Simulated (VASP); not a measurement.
Mg2Si3N: single point with PBE

The system is Mg2Si3N.

```
CELL_PARAMETERS angstrom
2.31976 1.33931 7.41199
-2.31976 1.33931 7.41199
0.00000 -2.67862 7.41199
ATOMIC_POSITIONS crystal
Mg 0.05018 0.05018 0.05018
Mg 0.61846 0.61846 0.61846
Si 0.32935 0.82874 0.32935
Si 0.32935 0.32935 0.82874
Si 0.82874 0.32935 0.32935
N 0.96240 0.96240 0.96240
```

The cell was generated, and may not be a known phase.

```yaml
Program: VASP 6.6.1
Task: single point
Functional: PBE
Potentials_or_basis: VASP PAW PBE potentials, release 64 (Mg, Si, N)
Cutoff: 600 eV
k_mesh: 4 × 4 × 4
Occupations: gaussian, width 0.2 eV
Spin: no spin polarisation
```

```yaml
Pressure: -0.2 GPa
Largest_force: 0.029 eV/Å
Band_gap_on_the_k_mesh: zero (an odd number of electrons rules out a gap without spin polarisation)
```

Forces on the atoms (eV/Å):
```
Mg   0.000  0.000  0.005
Mg   0.000  0.000  0.029
Si   0.009 -0.005 -0.008
Si   0.000  0.010 -0.008
Si  -0.009 -0.005 -0.008
N    0.000  0.000 -0.011
```

Levels at points of the mesh, in eV from the Fermi level:
```
           k point  band 7  band 8  band 9  band 10  band 11  band 12  band 13  band 14
(0.00, 0.00, 0.00)   -2.04   -2.04   -1.19    -0.52    -0.52    -0.32     2.63     2.63
(0.50, 0.00, 0.00)   -2.12   -1.84   -0.89    -0.40     1.65     1.99     2.28     2.53
(0.50, 0.50, 0.00)   -2.11   -1.36   -0.78    -0.69     1.74     1.75     2.38     2.51
(0.50, 0.50, 0.50)   -2.05   -2.05   -1.75    -0.50    -0.50     0.82     1.77     2.71
```

Run time: 3.7 min on 1 thread of Intel Xeon 8481C (shared host), peak memory 0.54 GiB.

Caveat: the k points lie up to 0.40 Å⁻¹ apart, too coarse for converged energies and pressures of a metal; an odd number of electrons without spin polarisation forces a metal; a magnetic or distorted state may lie lower.
